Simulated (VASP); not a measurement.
A run of VASP 6.6.1 is set up as follows.

Contents of POSCAR:

```
Au
1.0
    0.0000000000      2.0350000000      2.0350000000
    2.0350000000      0.0000000000      2.0350000000
    2.0350000000      2.0350000000      0.0000000000
Au
1
Direct
    0.0000000000      0.0000000000      0.0000000000
```

Contents of INCAR.step1:

```
SYSTEM = Au
PREC = Accurate ; ENCUT = 550
ISMEAR = 1 ; SIGMA = 0.1
LREAL = .False. ; LASPH = .True.
NELM = 120 ; GGA = PE
ALGO = Normal ; EDIFF = 1E-5
LWAVE = .True. ; LCHARG = .False.
GGA_COMPAT = .False. ; IBRION = 2
ISIF = 3 ; EDIFFG = -0.005
NELMIN = 4 ; NSW = 100
```

INCAR.step2

```
SYSTEM = Au
PREC = Accurate ; ENCUT = 550
EDIFF = 1E-7 ; ISMEAR = 1
SIGMA = 0.1 ; LREAL = .False.
LASPH = .True. ; NELM = 120
ALGO = Normal ; ISIF = 3
LWAVE = .False. ; LCHARG = .False.
METAGGA = R2SCAN ; LMIXTAU = .True.
IBRION = 2 ; NSW = 50
EDIFFG = -0.01 ; ISTART = 1
GGA_COMPAT = .False. ; NELMIN = 4
```

File KPOINTS:

```
regular mesh
0
Gamma
  9 9 9
  0 0 0
```

Potentials or basis: VASP PAW PBE potentials, release 64 (Au).

The run is started by

```sh
$ cat potpaw_PBE.64/Au/POTCAR > POTCAR
$ cp INCAR.step1 INCAR
$ mpirun -np 1 vasp_std > vasp.out
$ cp INCAR.step2 INCAR
$ mpirun -np 1 vasp_std > vasp.out
```

(1) Predict the relaxed cell.

(2) Predict the space group after relaxing (to 0.1 Å).

Results:

(1) a = 2.917 Å, b = 2.917 Å, c = 2.917 Å, α = 60.00°, β = 60.00°, γ = 60.00°.

(2) Fm-3m (No. 225).

The r2SCAN cell relaxation behind this needed 88 s of wall time on one MPI rank of Intel Xeon (Emerald Rapids). The host was shared with other jobs.
